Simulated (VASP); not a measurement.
**Si2Sn: single point with PBE**

Crystal: Si2Sn.

```xyz
3
Lattice="-1.6834 1.6834 5.2337 1.6834 -1.6834 5.2337 1.6834 1.6834 -5.2337" Properties=species:S:1:pos:R:3 pbc="T T T"
Si    0.0000    0.0000    3.0442
Si    0.0000    0.0000    7.4232
Sn    0.0000    0.0000    0.0000
```

The cell was generated, and may not be a known phase.

| Property | Result |
| --- | --- |
| Program | VASP 6.6.1 |
| Task | single point |
| Functional | PBE |
| Potentials or basis | VASP PAW PBE potentials, release 64 (Si, Sn_d) |
| Cutoff | 500 eV |
| k mesh | 8 × 8 × 8 |
| Occupations | gaussian, width 0.2 eV |
| Spin | no spin polarisation |

| Item | Value |
| --- | --- |
| Pressure | -0.3 GPa |
| Largest force | 0.046 eV/Å |
| Band gap on the k mesh | zero (bands 11 and 12 overlap by 3.94 eV) |

Forces in eV/Å, atoms in the order of the input:
```
Si   0.000  0.000 -0.046
Si   0.000  0.000  0.046
Sn   0.000  0.000  0.000
```

Stress tensor (GPa, compression positive):
```
-0.22  0.00  0.00
 0.00 -0.22  0.00
 0.00  0.00 -0.39
```

Levels at points of the mesh, in eV from the Fermi level:
```
           k point  band 8  band 9  band 10  band 11  band 12  band 13  band 14  band 15
(0.00, 0.00, 0.00)   -6.01   -0.66    -0.66     0.63     2.91     2.96     2.96     3.04
(0.50, 0.00, 0.00)   -6.28   -4.71    -0.52     0.04     2.00     2.11     4.16     4.84
(0.50, 0.50, 0.00)   -5.62   -5.11    -4.12    -2.45    -0.68    -0.27     0.29     1.95
(0.50, 0.50, 0.50)   -1.01   -1.01    -0.91    -0.03     1.46     2.83     4.68     5.13
```

Run time: 99 s on 1 thread of Intel Xeon 8481C (shared host), peak memory 0.28 GiB.

Caveat: spin-orbit coupling is left out, which moves the levels of the heavy elements.
